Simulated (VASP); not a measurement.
# LaAl3N2 (P-3m1) in VASP: single point with PBE

Aim: the single point of LaAl3N2 with PBE.

All numbers are computed with VASP 6.6.1; they aren't measurements. Logs are shortened: lines on timing, memory, paths and dates and some standing lists are left out, and cuts for length are marked.

## 1. The cell of the first run

Symmetry: P-3m1, No. 164, trigonal system. Conventional cell: a = 3.108 Å, b = 3.108 Å, c = 10.388 Å, α = 90.00°, β = 90.00°, γ = 120.00°. Within 3.6 Å of La (site symmetry -3m) lie 6 N at 2.70 Å and 6 La at 3.11 Å and 6 Al at 3.31 Å. Within 2.6 Å of Al (site symmetry 3m) lie 3 N at 1.95 Å. Al (site symmetry -3m) has 12 Al at 3.01 to 3.11 Å and 6 N at 3.65 Å within 4.0 Å. N (site symmetry 3m) has 3 Al at 1.95 Å and 3 La at 2.70 Å within 2.8 Å.

## 2. Single point, PBE

Input file INCAR:

```
SYSTEM = LaAl3N2
PREC = Accurate
ENCUT = 600
EDIFF = 1E-6
ISMEAR = 0
SIGMA = 0.1
LREAL = .False.
LASPH = .True.
NELM = 200
ALGO = Normal
ISIF = 2
LWAVE = .False.
LCHARG = .True.
GGA = PE
LELF = .True.
LVHAR = .True.
NBANDS = 24
GGA_COMPAT = .False.
LMAXMIX = 6
```

Input file KPOINTS:

```
Automatic mesh
0
Gamma
  6 6 2
  0 0 0
```

Input file POSCAR:

```
LaAl3N2
1.0
    3.1075796468      0.0000000000      0.0000000000
   -1.5537898234      2.6912429184      0.0000000000
    0.0000000000      0.0000000000     10.3875362776
La Al N
1 3 2
Direct
    0.0000000000      0.0000000000      0.0000000000
    0.6666666667      0.3333333333      0.2673920547
    0.3333333333      0.6666666667      0.7326079453
    0.0000000000      0.0000000000      0.5000000000
    0.3333333333      0.6666666667      0.1942788698
    0.6666666667      0.3333333333      0.8057211302
```

Potentials or basis: VASP PAW PBE potentials, release 64 (La, Al, N).

Command:

```sh
$ cat potpaw_PBE.64/La/POTCAR potpaw_PBE.64/Al/POTCAR potpaw_PBE.64/N/POTCAR > POTCAR
$ mpirun -np 1 vasp_std > vasp.out
```

OUTCAR:

```text
SYSTEM = LaAl3N2
   PREC = Accurate
   ENCUT = 600
   EDIFF = 1E-6
   ISMEAR = 0
   LREAL = .False.
   LASPH = .True.
   NELM = 200
   ISIF = 2
   GGA = PE

 ion  position               nearest neighbor table
   1  0.000  0.000  0.000-   5 2.70   6 2.70   5 2.70   6 2.70   6 2.70   5 2.70   2 3.31   3 3.31
                             3 3.31   2 3.31   3 3.31   2 3.31
   2  0.667  0.333  0.267-   5 1.95   5 1.95   5 1.95   4 3.01   4 3.01   4 3.01   1 3.31   1 3.31
                             1 3.31
   3  0.333  0.667  0.733-   6 1.95   6 1.95   6 1.95   4 3.01   4 3.01   4 3.01   1 3.31   1 3.31
                             1 3.31
   4  0.000  0.000  0.500-   2 3.01   3 3.01   3 3.01   2 3.01   2 3.01   3 3.01
   5  0.333  0.667  0.194-   2 1.95   2 1.95   2 1.95   1 2.70   1 2.70   1 2.70
   6  0.667  0.333  0.806-   3 1.95   3 1.95   3 1.95   1 2.70   1 2.70   1 2.70

  LATTYP: Found a hexagonal cell.
 ALAT       =     3.1075796468
 C/A-ratio  =     3.3426452282

  Lattice vectors:

 A1 = (   3.1075796468,   0.0000000000,   0.0000000000)
 A2 = (  -1.5537898234,   2.6912429184,   0.0000000000)
 A3 = (   0.0000000000,   0.0000000000,  10.3875362776)

Analysis of symmetry for initial positions (statically):
=====================================================================
 Subroutine PRICEL returns:
 Original cell was already a primitive cell.

 Routine SETGRP: Setting up the symmetry group for a
 hexagonal supercell.

 Subroutine GETGRP returns: Found 12 space group operations
 (whereof 12 operations were pure point group operations)
 out of a pool of 24 trial point group operations.

The static configuration has the point symmetry D_3d.

Analysis of symmetry for dynamics (positions and initial velocities):
=====================================================================
 Subroutine PRICEL returns:
 Original cell was already a primitive cell.

 Routine SETGRP: Setting up the symmetry group for a
 hexagonal supercell.

 Subroutine GETGRP returns: Found 12 space group operations
 (whereof 12 operations were pure point group operations)
 out of a pool of 24 trial point group operations.

The dynamic configuration has the point symmetry D_3d.

 Subroutine INISYM returns: Found 12 space group operations
 (whereof 12 operations are pure point group operations),
 and found     1 'primitive' translations

----------------------------------------------------------------------------------------

                                     Primitive cell

  volume of cell :      86.8736

  direct lattice vectors                    reciprocal lattice vectors
     3.107579647  0.000000000  0.000000000     0.321793844  0.185787762  0.000000000
    -1.553789823  2.691242918  0.000000000     0.000000000  0.371575525  0.000000000
     0.000000000  0.000000000 10.387536278     0.000000000  0.000000000  0.096269219

  length of vectors
     3.107579647  3.107579647 10.387536278     0.371575525  0.371575525  0.096269219

  position of ions in fractional coordinates (direct lattice)
     0.000000000  0.000000000  0.000000000
     0.666666667  0.333333333  0.267392055
     0.333333333  0.666666667  0.732607945
     0.000000000  0.000000000  0.500000000
     0.333333333  0.666666667  0.194278870
     0.666666667  0.333333333  0.805721130

  ion indices of the primitive-cell ions
   primitive index   ion index
                 1           1
                 2           2
                 3           3
                 4           4
                 5           5
                 6           6

----------------------------------------------------------------------------------------

 KPOINTS: Automatic mesh

Automatic generation of k-mesh.
 Grid dimensions read from file:
 generate k-points for:    6    6    2

 Generating k-lattice:

  Cartesian coordinates                     Fractional coordinates (reciprocal lattice)
     0.053632307  0.030964627  0.000000000     0.166666667  0.000000000  0.000000000
     0.000000000  0.061929254  0.000000000     0.000000000  0.166666667  0.000000000
     0.000000000  0.000000000  0.048134609     0.000000000  0.000000000  0.500000000

  Length of vectors
     0.061929254  0.061929254  0.048134609

  Shift w.r.t. Gamma in fractional coordinates (k-lattice)
     0.000000000  0.000000000  0.000000000

 Subroutine IBZKPT returns following result:
 ===========================================

 Found     14 irreducible k-points:

 Following reciprocal coordinates:
            Coordinates               Weight
  0.000000  0.000000  0.000000      1.000000
  0.166667 -0.000000  0.000000      6.000000
  0.333333 -0.000000  0.000000      6.000000
  0.500000 -0.000000  0.000000      3.000000
  0.166667  0.166667  0.000000      6.000000
  0.333333  0.166667  0.000000     12.000000
  0.333333  0.333333  0.000000      2.000000
  0.000000  0.000000  0.500000      1.000000
  0.166667 -0.000000  0.500000      6.000000
  0.333333 -0.000000  0.500000      6.000000
  0.500000 -0.000000  0.500000      3.000000
  0.166667  0.166667  0.500000      6.000000
  0.333333  0.166667  0.500000     12.000000
  0.333333  0.333333  0.500000      2.000000
   k-points           NKPTS =     14   k-points in BZ     NKDIM =     14   number of bands    NBANDS=     24
   number of dos      NEDOS =    301   number of ions     NIONS =      6
   total plane-waves  NPLWV =  65856
   dimension x,y,z NGX =    28 NGY =   28 NGZ =   84
   dimension x,y,z NGXF=    56 NGYF=   56 NGZF=  168
   ions per type =               1   3   2
   NGX,Y,Z   is equivalent  to a cutoff of  14.98, 14.98, 13.44 a.u.
   NGXF,Y,Z  is equivalent  to a cutoff of  29.96, 29.96, 26.89 a.u.
 SYSTEM =  LaAl3N2
   PREC   = accura    normal or accurate (medium, high low for compatibility)
   ISTART =      0    job   : 0-new  1-cont  2-samecut
   ICHARG =      2    charge: 1-file 2-atom 10-const
   ISPIN  =      1    spin polarized calculation?
   LNONCOLLINEAR =      F non collinear calculations
   LSORBIT =      F    spin-orbit coupling
   LASPH  =      T    aspherical Exc in radial PAW
   ENCUT  =  600.0 eV  44.10 Ry    6.64 a.u.   6.21  6.21 20.75*2*pi/ulx,y,z
   NELM   =    200;   NELMIN=  2; NELMDL= -5     # of ELM steps
   EDIFF  = 0.1E-05   stopping-criterion for ELM
   LREAL  =      F    real-space projection
   EDIFFG = 0.1E-04   stopping-criterion for IOM
   NSW    =      0    number of steps for IOM
   IBRION =     -1    ionic relax: 0-MD 1-quasi-New 2-CG
   NFREE  =      0    steps in history (QN), initial steepest desc. (CG)
   ISIF   =      2    stress and relaxation
   ISYM   =      2    0-nonsym 1-usesym 2-fastsym
   POTIM  = 0.5000    time-step for ionic-motion
   TEBEG  =    0.0;   TEEND  =   0.0 temperature during run
   PSTRESS=    0.0 pullay stress
   NELECT =      30.0000    total number of electrons
   NUPDOWN=      -1.0000    fix difference up-down
   EMIN   =  10.00;   EMAX   =-10.00  energy-range for DOS
   EFERMI =   0.00;   METHOD = LEGACY
   ISMEAR =     0;   SIGMA  =   0.10  broadening in eV -4-tet -1-fermi 0-gaus
   EFERMI_NEDOS =   21; number of points for ismear=-14 and -15
   IALGO  =     38    algorithm
   IMIX   =      4    mixing-type and parameters
     AMIX     =   0.40;   BMIX     =  1.00
     AMIX_MAG =   1.60;   BMIX_MAG =  1.00
  volume/ion in A,a.u.               =      14.48        97.71
  Fermi-wavevector in a.u.,A,eV,Ry     =   1.148557  2.170459 17.948587  1.319184
  Thomas-Fermi vector in A             =   2.285232
   LORBIT       =      0    0 simple, 1 ext, 2 COOP (PROOUT), +10 PAW based schemes
   GGA     = PE    functional components
   LHFCALC =     F    Hartree Fock is set to
   AEXX    =    0.0000 exact exchange contribution
   IVDW    =     0    specifies the selected vdW correction
   LEPSILON=     F    determine dielectric tensor
   LRPA    =     F    only Hartree local field effects (RPA)
 non-spin polarized calculation
 Gauss-broadening in eV      SIGMA  =   0.10
  energy-cutoff  :      600.00
  volume of cell :       86.87
 maximum number of plane-waves:      2921
 NGX is ok and might be reduce to    28
   NGX = 13   NGY = 13   NGZ = 41

 number of electron      30.0000000 magnetization

 Free energy of the ion-electron system (eV)
  ---------------------------------------------------
  ext. energy  EPLUGINS =         0.00000000
  ---------------------------------------------------
  free energy    TOTEN  =       -36.87699212 eV

  energy without entropy =      -36.85158305  energy(sigma->0) =      -36.86428759

 E-fermi :   8.9176     XC(G=0): -10.8028

 val. band max:        8.8204693623   @ k =   0.3333   0.1667   0.5000
 cond. band min:       8.9254813500   @ k =   0.1667  -0.0000   0.5000
 fundamental gap:      0.1050119877
 Fermi energy:         8.9175878419

 k-point     1 :       0.0000    0.0000    0.0000
  band No.  band energies     occupation
      1     -23.8355      2.00000
      2      -9.1311      2.00000
      3      -6.9535      2.00000
      4      -5.1297      2.00000
      5      -5.1159      2.00000
      6      -5.1159      2.00000
[... 16 lines left out ...]
     23      12.3549      0.00000
     24      12.3549      0.00000

 k-point     2 :       0.1667   -0.0000    0.0000
  band No.  band energies     occupation
      1     -23.6211      2.00000
      2      -8.7753      2.00000
      3      -7.0542      2.00000
      4      -5.9991      2.00000
      5      -5.4103      2.00000
      6      -5.0488      2.00000
[... 16 lines left out ...]
     23      12.4330      0.00000
     24      12.8294      0.00000

 k-point     3 :       0.3333   -0.0000    0.0000
  band No.  band energies     occupation
      1     -23.1472      2.00000
      2      -8.7833      2.00000
      3      -7.8191      2.00000
      4      -5.9421      2.00000
      5      -5.7335      2.00000
      6      -5.0211      2.00000
[... 16 lines left out ...]
     23      12.2847      0.00000
     24      12.4619      0.00000

 k-point     4 :       0.5000   -0.0000    0.0000
  band No.  band energies     occupation
      1     -22.8818      2.00000
      2      -9.6808      2.00000
      3      -7.0638      2.00000
      4      -6.1850      2.00000
      5      -5.6775      2.00000
      6      -4.9605      2.00000
[... 16 lines left out ...]
     23      12.4380      0.00000
     24      12.4419      0.00000

 k-point     5 :       0.1667    0.1667    0.0000
  band No.  band energies     occupation
      1     -23.2731      2.00000
      2      -8.1314      2.00000
      3      -8.1021      2.00000
      4      -6.1805      2.00000
      5      -5.8208      2.00000
      6      -4.9826      2.00000
[... 16 lines left out ...]
     23      12.3166      0.00000
     24      12.5155      0.00000

 k-point     6 :       0.3333    0.1667    0.0000
  band No.  band energies     occupation
      1     -22.8865      2.00000
      2      -9.2179      2.00000
      3      -7.2449      2.00000
      4      -6.9626      2.00000
      5      -5.3756      2.00000
      6      -5.0509      2.00000
[... 16 lines left out ...]
     23      12.3420      0.00000
     24      12.4530      0.00000
[... 109 lines left out ...]
 k-point    11 :       0.5000   -0.0000    0.5000
  band No.  band energies     occupation
      1     -22.8818      2.00000
      2      -9.6808      2.00000
      3      -7.0638      2.00000
      4      -6.1850      2.00000
      5      -5.6782      2.00000
      6      -4.9594      2.00000
[... 16 lines left out ...]
     23      12.4789      0.00000
     24      12.4943      0.00000

 k-point    12 :       0.1667    0.1667    0.5000
  band No.  band energies     occupation
      1     -23.2731      2.00000
      2      -8.1321      2.00000
      3      -8.1019      2.00000
      4      -6.1806      2.00000
      5      -5.8152      2.00000
      6      -4.9890      2.00000
[... 16 lines left out ...]
     23      12.2734      0.00000
     24      12.4240      0.00000

 k-point    13 :       0.3333    0.1667    0.5000
  band No.  band energies     occupation
      1     -22.8865      2.00000
      2      -9.2178      2.00000
      3      -7.2451      2.00000
      4      -6.9626      2.00000
      5      -5.3752      2.00000
      6      -5.0511      2.00000
[... 16 lines left out ...]
     23      12.2950      0.00000
     24      12.4406      0.00000

 k-point    14 :       0.3333    0.3333    0.5000
  band No.  band energies     occupation
      1     -22.7515      2.00000
      2      -8.5760      2.00000
      3      -8.5760      2.00000
      4      -6.7212      2.00000
      5      -5.1601      2.00000
      6      -5.1601      2.00000
[... 16 lines left out ...]
     23      12.1685      0.00000
     24      12.2396      0.00000

------------------------ aborting loop because EDIFF is reached ----------------------------------------

  FORCE on cell =-STRESS in cart. coord.  units (eV):
  Direction    XX          YY          ZZ          XY          YZ          ZX
  --------------------------------------------------------------------------------------
  -------------------------------------------------------------------------------------
  Total        0.8089313      0.8089313     -0.8352897     -0.0000000      0.0000000     -0.0000000
  in kB       14.9188209     14.9188209    -15.4049396     -0.0000000      0.0000000     -0.0000000
  external PRESSURE =       4.8109007 kB  Pullay stress =       0.0000000 kB

 VOLUME and BASIS-vectors are now :
 -----------------------------------------------------------------------------
  energy-cutoff  :      600.00
  volume of cell :       86.87
      direct lattice vectors                 reciprocal lattice vectors
     3.107579647  0.000000000  0.000000000     0.321793844  0.185787762  0.000000000
    -1.553789823  2.691242918  0.000000000     0.000000000  0.371575525  0.000000000
     0.000000000  0.000000000 10.387536278     0.000000000  0.000000000  0.096269219

 POSITION                                       TOTAL-FORCE (eV/Angst)
 -----------------------------------------------------------------------------------
      0.00000      0.00000      0.00000        -0.000000      0.000000      0.000000
      1.55379      0.89708      2.77754        -0.000000      0.000000      0.214245
     -0.00000      1.79416      7.60999        -0.000000     -0.000000     -0.214245
      0.00000      0.00000      5.19377        -0.000000      0.000000      0.000000
     -0.00000      1.79416      2.01808         0.000000     -0.000000     -0.190558
      1.55379      0.89708      8.36946         0.000000      0.000000      0.190558
 -----------------------------------------------------------------------------------
    total drift:                               -0.000000      0.000000      0.000000

  FREE ENERGIE OF THE ION-ELECTRON SYSTEM (eV)
  ---------------------------------------------------
  free  energy   TOTEN  =       -36.8769921177 eV

  energy  without entropy=      -36.8515830547  energy(sigma->0) =      -36.86428759
```

Wall time 78 s (1 thread of Intel Xeon 8481C, shared host); peak memory 0.27 GiB.

What came out:

| Item | Value |
| --- | --- |
| Free energy | -36.8770 eV |
| Pressure | 0.5 GPa |
| Largest force | 0.214 eV/Å |
| Band gap on the k mesh | zero (bands 15 and 16 overlap by 0.55 eV) |

Forces on the atoms (eV/Å):
```
La   0.000  0.000  0.000
Al   0.000  0.000  0.214
Al   0.000  0.000 -0.214
Al   0.000  0.000  0.000
N    0.000  0.000 -0.191
N    0.000  0.000  0.191
```

Caveat: the k points lie up to 0.39 Å⁻¹ apart, too coarse for converged energies and pressures of a metal; spin-orbit coupling is left out, which moves the levels of the heavy elements.

The gap in the log of VASP goes by the Fermi energy; the results here count the filled bands.